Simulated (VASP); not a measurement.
**ZrSi15C15 (a cell with a defect): single point with PBE**

The system is ZrSi15C15 (a cell with a defect).

```xyz
31
Lattice="6.1879 0.0000 0.0000 -3.0940 5.3589 0.0000 0.0000 0.0000 10.1288" Properties=species:S:1:pos:R:3 pbc="T T T"
Si    1.5474    0.9115    9.5332
Si    0.0021   -0.0186    7.3107
Si    0.0022   -0.0060    1.8728
Si    0.0021    3.5872    9.5082
Si   -1.4472    4.4294    4.3379
Si   -1.5439    2.7262    7.0028
Si   -1.5282    2.6504    1.9021
Si    4.6447    0.9114    9.5332
Si    3.0961    1.8339    4.3866
Si    3.0961    0.0114    6.9733
Si    3.0961    0.0185    1.8781
Si    3.0961    3.5555    9.5660
Si    1.4517    4.4298    4.3380
Si    1.5483    2.7263    7.0028
Si    1.5325    2.6505    1.9021
Zr    0.0024    1.5510    4.6675
C     1.5394    0.9145    7.5399
C     0.0022    1.7318    2.4661
C     0.0021   -0.0069   -0.0449
C     0.0022    3.6057    7.5686
C    -1.5329    4.4557    2.4614
C    -1.6262    2.7653    5.0658
C    -1.5379    2.6871   -0.0150
C     4.6528    0.9145    7.5401
C     3.0961    1.7955    2.4948
C     3.0959    0.0775    5.0650
C     3.0960    0.0242   -0.0534
C     3.0961    3.5583    7.6421
C     1.5373    4.4558    2.4614
C     1.6305    2.7656    5.0657
C     1.5422    2.6872   -0.0151
```

```json
{
 "Program": "VASP 6.6.1",
 "Task": "single point",
 "Functional": "PBE",
 "Potentials or basis": "VASP PAW PBE potentials, release 64 (Si, Zr_sv, C)",
 "Cutoff": "520 eV",
 "k mesh": "1 × 1 × 1",
 "Occupations": "fermi-dirac, width 0.01 eV",
 "Spin": "no spin polarisation",
 "Dipole correction": "no",
 "Charge": "2",
 "Further INCAR settings": "LREAL = Auto; ALGO = Normal; EDIFF = 1e-06; NBANDS = 87; NELECT = 130.0"
}
```

```json
{
 "Largest force": "0.035 eV/Å"
}
```

Forces in eV/Å, atoms in the order of the input:
```
Si   0.000 -0.006  0.006
Si   0.001  0.003  0.001
Si   0.000 -0.003  0.000
Si   0.000  0.004  0.003
Si   0.006 -0.005  0.002
Si  -0.001 -0.001  0.001
Si  -0.004  0.003  0.006
Si   0.003 -0.007  0.006
Si   0.001 -0.002  0.012
Si   0.000 -0.003  0.005
Si   0.000 -0.003  0.005
Si   0.001  0.002  0.003
Si  -0.006 -0.005  0.001
Si   0.000 -0.001  0.000
Si   0.006  0.001  0.006
Zr   0.000 -0.035 -0.004
C    0.007  0.003  0.000
C   -0.004  0.005 -0.012
C   -0.001 -0.003  0.014
C    0.000 -0.009 -0.003
C   -0.004  0.002 -0.022
C   -0.018  0.024  0.008
C   -0.013 -0.004 -0.001
C   -0.006  0.002 -0.001
C   -0.002 -0.003  0.001
C    0.003  0.016 -0.007
C   -0.001  0.003  0.001
C   -0.001  0.003 -0.022
C    0.005  0.001 -0.022
C    0.017  0.026  0.010
C    0.009 -0.006  0.002
```

Levels at points of the mesh, in eV from the Fermi level:
| k point | band 62 | band 63 | band 64 | band 65 | band 66 | band 67 | band 68 | band 69 |
| --- | --- | --- | --- | --- | --- | --- | --- | --- |
| (0.00, 0.00, 0.00) | -0.80 | -0.52 | -0.35 | -0.28 | 1.33 | 1.58 | 1.80 | 1.84 |

Run time: 2.5 min on 1 thread of Intel Xeon 8259CL, on a shared host, peak memory 0.41 GiB.

Caveat: the k points lie up to 1.17 Å⁻¹ apart; the cell carries a net charge on a neutralising background, which shifts energy and pressure; the cell is charged against a uniform background, so pressure and absolute levels hang on convention.
